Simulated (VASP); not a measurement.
GaAs, 8 atoms in the cell. The cell holds a slab with vacuum, 8 atoms: a = 4.062 Å, b = 5.745 Å, c = 22.093 Å, α = 90.00°, β = 90.00°, γ = 90.00°. 

```yaml
Program: VASP 6.6.1
Task: single point
Functional: PBE
Potentials_or_basis: VASP PAW PBE potentials, release 64 (Ga_d, As)
Cutoff: 520 eV
k_mesh: 8 × 5 × 1
Occupations: fermi-dirac, width 0.02 eV
Spin: no spin polarisation
Dipole_correction: yes
Further_INCAR_settings: ALGO = Normal; EDIFF = 1e-06; NBANDS = 46
```

Potentials or basis: VASP PAW PBE potentials, release 64 (Ga_d, As).

Run with:

```console
$ cat potpaw_PBE.64/Ga_d/POTCAR potpaw_PBE.64/As/POTCAR > POTCAR
$ mpirun -np 1 vasp_std > vasp.out
```

Hardware: 1 thread of AMD EPYC 9R45 96-Core Processor (Zen 5), with other jobs on the host.

Q: How long does it take, and how much memory?

A: It took 6.2 min on 1 thread of AMD EPYC 9R45 96-Core Processor (Zen 5), on a shared host, peak memory 0.64 GiB. Counts: scf iterations 24, k points 15.
